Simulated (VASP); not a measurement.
YCu, 2 atoms in the cell. It takes space group P4mm (No. 99, tetragonal). The conventional cell has a = 3.458 Å, b = 3.458 Å, c = 3.458 Å, α = 90.00°, β = 90.00°, γ = 90.00°. Y (site symmetry 4mm) has 8 Cu at 2.94 to 3.05 Å and 6 Y at 3.46 Å within 3.9 Å. Cu (site symmetry 4mm) has 8 Y at 2.94 to 3.05 Å and 6 Cu at 3.46 Å within 3.9 Å.  This cell differs from its parent crystal: atom 1 (Y) moved by (-0.100, +0.000) A along y and z.

```yaml
Program: VASP 6.6.1
Task: single point
Functional: LDA
Potentials_or_basis: VASP PAW LDA potentials, release 64 (Y_sv, Cu)
Cutoff: 600 eV
k_mesh: 14 × 14 × 14
Occupations: gaussian, width 0.15 eV
Spin: no spin polarisation
Dipole_correction: no
Further_INCAR_settings: ALGO = Normal; EDIFF = 1e-06; NBANDS = 18
```

Potentials or basis: VASP PAW LDA potentials, release 64 (Y_sv, Cu).

Launch:

```bash
$ cat potpaw_LDA.64/Y_sv/POTCAR potpaw_LDA.64/Cu/POTCAR > POTCAR
$ mpirun -np 1 vasp_std > vasp.out
```

Hardware: 1 thread of Intel Xeon 8259CL, with other jobs on the host.

Task: Estimate the wall time of this run.

Result: Wall time 7.2 min on 1 thread of Intel Xeon 8259CL, with other jobs on the host, peak memory 0.41 GiB. Counts: scf iterations 17, k points 288.
